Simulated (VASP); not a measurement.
# LiSb3 (Pm-3m) in VASP: notebook

LiSb3 is run at these levels: PBE; tasks: relaxation of cell and atoms.

Everything below comes from runs of VASP 6.6.1. Logs are shortened: lines on timing, memory, paths and dates and some standing lists are left out, and cuts for length are marked.

### 1 The cell of the first run

The structure is cubic, space group Pm-3m (No. 221). The conventional cell has a = 5.110 Å, b = 5.110 Å, c = 5.110 Å, α = 90.00°, β = 90.00°, γ = 90.00°. Li (site symmetry m-3m) has 6 Sb at 2.56 Å within 3.4 Å. Sb (site symmetry 4/mmm) has 2 Li at 2.56 Å within 3.4 Å.

### 2 Relaxation of cell and atoms, PBE

Contents of INCAR:

```
PREC     = Accurate       # precision mode
ENCUT    = 750            # plane-wave cutoff, eV
EDIFF    = 1E-7           # SCF threshold, eV
ISMEAR   = -1             # smearing method
SIGMA    = 0.01           # smearing width, eV
LREAL    = False          # projectors in reciprocal space
LASPH    = True           # aspherical terms in the spheres
NELM     = 120            # most SCF steps
ALGO     = Normal         # electronic algorithm
ISIF     = 3              # what is computed and relaxed
LWAVE    = False          # write WAVECAR
LCHARG   = False          # write CHGCAR
GGA      = PE             # functional
IBRION   = 2              # ionic algorithm
NSW      = 60             # ionic steps
EDIFFG   = -0.01          # ionic threshold
GGA_COMPAT= False        
NELMIN   = 4
```

Contents of KPOINTS:

```
regular mesh
0
Gamma
  5 5 5
```

Contents of POSCAR:

```
LiSb3
1.0
    5.1100000000      0.0000000000      0.0000000000
    0.0000000000      5.1100000000      0.0000000000
    0.0000000000      0.0000000000      5.1100000000
Li Sb
1 3
Direct
    0.0000000000      0.0000000000      0.0000000000
    0.5000000000      0.0000000000      0.0000000000
    0.0000000000      0.0000000000      0.5000000000
    0.0000000000      0.5000000000      0.0000000000
```

Potentials or basis: VASP PAW PBE potentials, release 64 (Li_sv, Sb).

The run is started by

```sh
$ cat potpaw_PBE.64/Li_sv/POTCAR potpaw_PBE.64/Sb/POTCAR > POTCAR
$ mpirun -np 1 vasp_std > vasp.out
```

OUTCAR:

```text
PREC = Accurate
   ENCUT = 750
   EDIFF = 1E-7
   ISMEAR = -1
   LREAL = False
   LASPH = True
   NELM = 120
   ISIF = 3
   GGA = PE
   IBRION = 2
   NSW = 60
   EDIFFG = -0.01
   NELMIN = 4

 ion  position               nearest neighbor table
   1  0.000  0.000  0.000-   2 2.56   3 2.56   4 2.56   3 2.56   4 2.56   2 2.56
   2  0.500  0.000  0.000-   1 2.56   1 2.56   4 3.61   3 3.61   4 3.61   3 3.61   3 3.61   4 3.61
                             3 3.61   4 3.61
   3  0.000  0.000  0.500-   1 2.56   1 2.56   4 3.61   2 3.61   2 3.61   4 3.61   4 3.61   4 3.61
                             2 3.61   2 3.61
   4  0.000  0.500  0.000-   1 2.56   1 2.56   3 3.61   3 3.61   2 3.61   2 3.61   3 3.61   3 3.61
                             2 3.61   2 3.61

  LATTYP: Found a simple cubic cell.
 ALAT       =     5.1100000000

  Lattice vectors:

 A1 = (   5.1100000000,   0.0000000000,   0.0000000000)
 A2 = (   0.0000000000,   5.1100000000,   0.0000000000)
 A3 = (   0.0000000000,   0.0000000000,   5.1100000000)

Analysis of symmetry for initial positions (statically):
=====================================================================
 Subroutine PRICEL returns:
 Original cell was already a primitive cell.

 Routine SETGRP: Setting up the symmetry group for a
 simple cubic supercell.

 Subroutine GETGRP returns: Found 48 space group operations
 (whereof 48 operations were pure point group operations)
 out of a pool of 48 trial point group operations.

The static configuration has the point symmetry O_h .

Analysis of symmetry for dynamics (positions and initial velocities):
=====================================================================
 Subroutine PRICEL returns:
 Original cell was already a primitive cell.

 Routine SETGRP: Setting up the symmetry group for a
 simple cubic supercell.

 Subroutine GETGRP returns: Found 48 space group operations
 (whereof 48 operations were pure point group operations)
 out of a pool of 48 trial point group operations.

The dynamic configuration has the point symmetry O_h .

 Subroutine INISYM returns: Found 48 space group operations
 (whereof 48 operations are pure point group operations),
 and found     1 'primitive' translations

----------------------------------------------------------------------------------------

                                     Primitive cell

  volume of cell :     133.4328

  direct lattice vectors                    reciprocal lattice vectors
     5.110000000  0.000000000  0.000000000     0.195694716  0.000000000  0.000000000
[... 71 lines left out ...]
   LSORBIT =      F    spin-orbit coupling
   LASPH  =      T    aspherical Exc in radial PAW
   ENCUT  =  750.0 eV  55.12 Ry    7.42 a.u.  11.41 11.41 11.41*2*pi/ulx,y,z
   NELM   =    120;   NELMIN=  4; NELMDL= -5     # of ELM steps
   EDIFF  = 0.1E-06   stopping-criterion for ELM
   LREAL  =      F    real-space projection
   EDIFFG = -.1E-01   stopping-criterion for IOM
   NSW    =     60    number of steps for IOM
   IBRION =      2    ionic relax: 0-MD 1-quasi-New 2-CG
   NFREE  =      1    steps in history (QN), initial steepest desc. (CG)
   ISIF   =      3    stress and relaxation
   ISYM   =      2    0-nonsym 1-usesym 2-fastsym
   POTIM  = 0.5000    time-step for ionic-motion
   TEBEG  =    0.0;   TEEND  =   0.0 temperature during run
   PSTRESS=    0.0 pullay stress
   NELECT =      18.0000    total number of electrons
   NUPDOWN=      -1.0000    fix difference up-down
   EMIN   =  10.00;   EMAX   =-10.00  energy-range for DOS
   EFERMI =   0.00;   METHOD = LEGACY
   ISMEAR =    -1;   SIGMA  =   0.01  broadening in eV -4-tet -1-fermi 0-gaus
   EFERMI_NEDOS =   21; number of points for ismear=-14 and -15
   IALGO  =     38    algorithm
   IMIX   =      4    mixing-type and parameters
     AMIX     =   0.40;   BMIX     =  1.00
     AMIX_MAG =   1.60;   BMIX_MAG =  1.00
  volume/ion in A,a.u.               =      33.36       225.11
  Fermi-wavevector in a.u.,A,eV,Ry     =   0.839611  1.586635  9.591380  0.704947
  Thomas-Fermi vector in A             =   1.953858
   LORBIT       =      0    0 simple, 1 ext, 2 COOP (PROOUT), +10 PAW based schemes
   GGA     = PE    functional components
   LHFCALC =     F    Hartree Fock is set to
   AEXX    =    0.0000 exact exchange contribution
   IVDW    =     0    specifies the selected vdW correction
   LEPSILON=     F    determine dielectric tensor
   LRPA    =     F    only Hartree local field effects (RPA)
 conjugate gradient relaxation of ions
 non-spin polarized calculation
  energy-cutoff  :      750.00
  volume of cell :      133.43
 maximum number of plane-waves:      6251
 NGX is ok and might be reduce to    48

--------------------------------------- Ionic step        1  -------------------------------------------

 number of electron      18.0000002 magnetization

 Free energy of the ion-electron system (eV)
  ---------------------------------------------------
  ext. energy  EPLUGINS =         0.00000000
  ---------------------------------------------------
  free energy    TOTEN  =       -12.63208291 eV

  energy without entropy =      -12.63087905  energy(sigma->0) =      -12.63148098

------------------------ aborting loop because EDIFF is reached ----------------------------------------

  FORCE on cell =-STRESS in cart. coord.  units (eV):
  Direction    XX          YY          ZZ          XY          YZ          ZX
  --------------------------------------------------------------------------------------
  -------------------------------------------------------------------------------------
  Total       -1.3918601     -1.3918601     -1.3918601      0.0000000     -0.0000000     -0.0000000
  in kB      -16.7125791    -16.7125791    -16.7125791      0.0000000     -0.0000000     -0.0000000
  external PRESSURE =     -16.7125791 kB  Pullay stress =       0.0000000 kB
[... 63 lines left out ...]
--------------------------------------- Ionic step        3  -------------------------------------------

 number of electron      18.0000000 magnetization

 Free energy of the ion-electron system (eV)
  ---------------------------------------------------
  ext. energy  EPLUGINS =         0.00000000
  ---------------------------------------------------
  free energy    TOTEN  =       -12.67564373 eV

  energy without entropy =      -12.67440735  energy(sigma->0) =      -12.67502554

 E-fermi :   4.1804     XC(G=0):  -8.3806

 val. band max:        4.1733842772   @ k =   0.4000   0.4000   0.0000
 cond. band min:       4.3696417963   @ k =   0.4000   0.0000   0.0000
 fundamental gap:      0.1962575191
 Fermi energy:         4.1803678090

 k-point     1 :       0.0000    0.0000    0.0000
  band No.  band energies     occupation
      1     -41.7720      2.00000
      2      -6.6379      2.00000
      3      -3.2039      2.00000
      4      -3.2039      2.00000
      5       0.5524      2.00000
      6       0.5524      2.00000
      7       0.5524      2.00000
      8       5.1347      0.00000
      9       5.1347      0.00000
     10       5.1347      0.00000
     11       6.3339      0.00000
     12       6.3339      0.00000
     13       6.3339      0.00000
[... 173 lines left out ...]
  FREE ENERGIE OF THE ION-ELECTRON SYSTEM (eV)
  ---------------------------------------------------
  free  energy   TOTEN  =       -12.6756437295 eV

  energy  without entropy=      -12.6744073520  energy(sigma->0) =      -12.67502554

 reached required accuracy - stopping structural energy minimisation
```

OSZICAR:

```text
N       E                     dE             d eps       ncg     rms          rms(c)
DAV:   1     0.908745991964E+02    0.90875E+02   -0.69362E+03   260   0.146E+03
DAV:   2    -0.539391760889E+01   -0.96269E+02   -0.93010E+02   338   0.211E+02
DAV:   3    -0.121949543652E+02   -0.68010E+01   -0.67057E+01   330   0.551E+01
[... 30 lines left out ...]
DAV:   4    -0.126756422594E+02   -0.67738E-05   -0.70006E-05   393   0.524E-02    0.300E-02
DAV:   5    -0.126756426042E+02   -0.34475E-06   -0.41384E-06   291   0.137E-02    0.508E-03
DAV:   6    -0.126756431992E+02   -0.59504E-06   -0.85653E-07   275   0.563E-03    0.272E-03
DAV:   7    -0.126756436904E+02   -0.49120E-06   -0.34597E-07   252   0.327E-03    0.472E-04
DAV:   8    -0.126756437295E+02   -0.39053E-07   -0.71988E-08   179   0.153E-03
   3 F= -.12675644E+02 E0= -.12675026E+02  d E =-.435608E-01
```

It took 1.8 min on 1 thread of Intel Xeon 8481C, shared host; peak memory 0.34 GiB.

Results:

```
Free energy                           : -12.6756 eV
Relaxed volume                        : 31.42 Å³/atom
Relaxed cell                          : a = 5.009 Å, b = 5.009 Å, c = 5.009 Å, α = 90.00°, β = 90.00°, γ = 90.00°
Space group after relaxing (to 0.1 Å) : Pm-3m (No. 221)
Energy gained by relaxing             : 10.9 meV/atom
Ionic steps                           : 3
Pressure after relaxing               : 0.0 GPa
Band gap on the k mesh                : zero (bands 9 and 10 overlap by 2.09 eV)
```

Step by step:
```
step  energy change (eV)  largest force (eV/Å)  pressure (GPa)  volume (Å³)
   1              0.0000                0.0000           -1.67       133.43
   2             -0.0425                0.0000           -0.30       126.83
   3             -0.0436                0.0000           -0.01       125.69
```

Final structure:
```cif
data_structure
_symmetry_space_group_name_H-M 'P 1'
_symmetry_Int_Tables_number 1
_cell_length_a 5.0092
_cell_length_b 5.0092
_cell_length_c 5.0092
_cell_angle_alpha 90.000
_cell_angle_beta 90.000
_cell_angle_gamma 90.000
_cell_volume 125.69
loop_
_atom_site_label
_atom_site_type_symbol
_atom_site_fract_x
_atom_site_fract_y
_atom_site_fract_z
_atom_site_occupancy
Li1 Li 0.00000 0.00000 0.00000 1
Sb1 Sb 0.50000 0.00000 0.00000 1
Sb2 Sb 0.00000 0.00000 0.50000 1
Sb3 Sb 0.00000 0.50000 0.00000 1
```

Levels at points of the mesh, in eV from the Fermi level:
```tsv
k point	band 5	band 6	band 7	band 8	band 9	band 10	band 11	band 12	band 13
(0.00, 0.00, 0.00)	-3.63	-3.63	-3.63	0.95	0.95	0.95	2.15	2.15	2.15
```

Caveat: spin-orbit coupling is left out, which moves the levels of the heavy elements.

### 3 Relaxation of cell and atoms, PBE, target pressure 20 GPa, at which the enthalpy is minimised

Contents of INCAR:

```
SYSTEM = LiSb3
ALGO = Normal
EDIFF = 1E-7
EDIFFG = -0.01
ENCUT = 750
GGA = PE
GGA_COMPAT = .FALSE.
IBRION = 2
ISIF = 3
ISMEAR = -1
LASPH = .TRUE.
LCHARG = .FALSE.
LREAL = .FALSE.
LWAVE = .FALSE.
NELM = 120
NELMIN = 4
NSW = 60
PREC = Accurate
PSTRESS = 200.0
SIGMA = 0.01
```

Contents of KPOINTS:

```
k-points
0
G
  5 5 5
  0 0 0
```

POSCAR is that of step 2.

Potentials or basis: VASP PAW PBE potentials, release 64 (Li_sv, Sb).

The run is started by

```sh
$ cat potpaw_PBE.64/Li_sv/POTCAR potpaw_PBE.64/Sb/POTCAR > POTCAR
$ mpirun -np 1 vasp_std > vasp.out
```

Wall time 2.6 min (1 thread of Intel Xeon 8481C, shared host); peak memory 0.35 GiB.

Results (log left out):

| Property | Result |
| --- | --- |
| Free energy | -11.1138 eV |
| Relaxed volume | 23.18 Å³/atom |
| Relaxed cell | a = 4.526 Å, b = 4.526 Å, c = 4.526 Å, α = 90.00°, β = 90.00°, γ = 90.00° |
| Space group after relaxing (to 0.1 Å) | Pm-3m (No. 221) |
| Energy change on relaxing (the run minimises the enthalpy) | +379.6 meV/atom |
| Ionic steps | 5 |
| Pressure after relaxing | 20.0 GPa |
| Band gap on the k mesh | zero (bands 9 and 10 overlap by 2.95 eV) |

Step by step:
```csv
step,energy change (eV),largest force (eV/Å),pressure (GPa),volume (Å³)
1,0.0000,0.0000,-1.67,133.43
2,10.4301,0.0000,98.39,63.89
3,1.2021,0.0000,16.96,95.45
4,1.4211,0.0000,19.08,93.50
5,1.5183,0.0000,20.01,92.70
```

Final structure:
```cif
data_structure
_symmetry_space_group_name_H-M 'P 1'
_symmetry_Int_Tables_number 1
_cell_length_a 4.5258
_cell_length_b 4.5258
_cell_length_c 4.5258
_cell_angle_alpha 90.000
_cell_angle_beta 90.000
_cell_angle_gamma 90.000
_cell_volume 92.70
loop_
_atom_site_label
_atom_site_type_symbol
_atom_site_fract_x
_atom_site_fract_y
_atom_site_fract_z
_atom_site_occupancy
Li1 Li 0.00000 0.00000 0.00000 1
Sb1 Sb 0.50000 0.00000 0.00000 1
Sb2 Sb 0.00000 0.00000 0.50000 1
Sb3 Sb 0.00000 0.50000 0.00000 1
```

Levels at points of the mesh, in eV from the Fermi level:
| k point | band 5 | band 6 | band 7 | band 8 | band 9 | band 10 | band 11 | band 12 | band 13 |
| --- | --- | --- | --- | --- | --- | --- | --- | --- | --- |
| (0.00, 0.00, 0.00) | -5.34 | -5.34 | -5.34 | 1.09 | 1.09 | 1.09 | 2.17 | 2.50 | 2.50 |

Caveat: the cell is relaxed towards a set pressure, so the run minimises the enthalpy, not the energy; the volume moved by over 15 % at a fixed basis, so the end points are rough; spin-orbit coupling is left out, which moves the levels of the heavy elements.

The gap in the log of VASP goes by the Fermi energy; the results here count the filled bands.